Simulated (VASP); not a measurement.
## I: relaxation of cell and atoms with PBE

I:

```xyz
1
Lattice="-1.9310 1.9310 1.9310 1.9310 -1.9310 1.9310 1.9310 1.9310 -1.9310" Properties=species:S:1:pos:R:3 pbc="T T T"
I     0.0000    0.0000    0.0000
```

```json
{
 "Program": "VASP 6.6.1",
 "Task": "relaxation of cell and atoms",
 "Functional": "PBE",
 "Potentials or basis": "VASP PAW PBE potentials, release 64 (I)",
 "Cutoff": "500 eV",
 "k mesh": "14 × 14 × 14",
 "Occupations": "fermi-dirac, width 0.05 eV",
 "Spin": "no spin polarisation",
 "Target pressure": "7.9 GPa",
 "Dipole correction": "no",
 "Further INCAR settings": "ALGO = Normal; EDIFF = 1e-07; IBRION = 2; EDIFFG = -0.005; NSW = 60; ISIF = 3"
}
```

```
Relaxed volume                                             : 29.39 Å³/atom
Relaxed cell                                               : a = 3.367 Å, b = 3.367 Å, c = 3.367 Å, α = 109.47°, β = 109.47°, γ = 109.47°
Space group after relaxing (to 0.1 Å)                      : Im-3m (No. 229)
Energy change on relaxing (the run minimises the enthalpy) : -31.5 meV/atom
Ionic steps                                                : 3
Pressure after relaxing                                    : 7.9 GPa
Band gap on the k mesh                                     : zero (an odd number of electrons rules out a gap without spin polarisation)
```

Step by step:
| step | energy change (eV) | largest force (eV/Å) | pressure (GPa) | volume (Å³) |
| --- | --- | --- | --- | --- |
| 1 | 0.0000 | 0.0000 | 9.17 | 28.80 |
| 2 | -0.0490 | 0.0000 | 7.16 | 29.77 |
| 3 | -0.0315 | 0.0000 | 7.88 | 29.39 |

Final structure:
```cif
data_structure
_symmetry_space_group_name_H-M 'P 1'
_symmetry_Int_Tables_number 1
_cell_length_a 3.3674
_cell_length_b 3.3674
_cell_length_c 3.3674
_cell_angle_alpha 109.471
_cell_angle_beta 109.471
_cell_angle_gamma 109.471
_cell_volume 29.39
loop_
_atom_site_label
_atom_site_type_symbol
_atom_site_fract_x
_atom_site_fract_y
_atom_site_fract_z
_atom_site_occupancy
I1 I 0.00000 0.00000 0.00000 1
```

Levels at points of the mesh, in eV from the Fermi level:
```tsv
k point	band 1	band 2	band 3	band 4	band 5	band 6	band 7
(0.00, 0.00, 0.00)	-14.87	1.21	1.21	1.21	8.19	9.72	9.72
(0.50, 0.00, 0.00)	-12.62	-6.00	-1.09	0.63	5.35	6.61	12.91
(0.50, 0.50, 0.50)	-11.09	-3.53	-3.53	-3.53	3.40	3.40	17.41
```

It took 28 s on 1 thread of Intel(R) Xeon(R) Processor (Emerald Rapids) (shared host), peak memory 0.15 GiB.

Caveat: the cell is relaxed towards a set pressure, so the run minimises the enthalpy, not the energy; spin-orbit coupling is left out, which moves the levels of the heavy elements; an odd number of electrons without spin polarisation forces a metal; a magnetic or distorted state may lie lower.
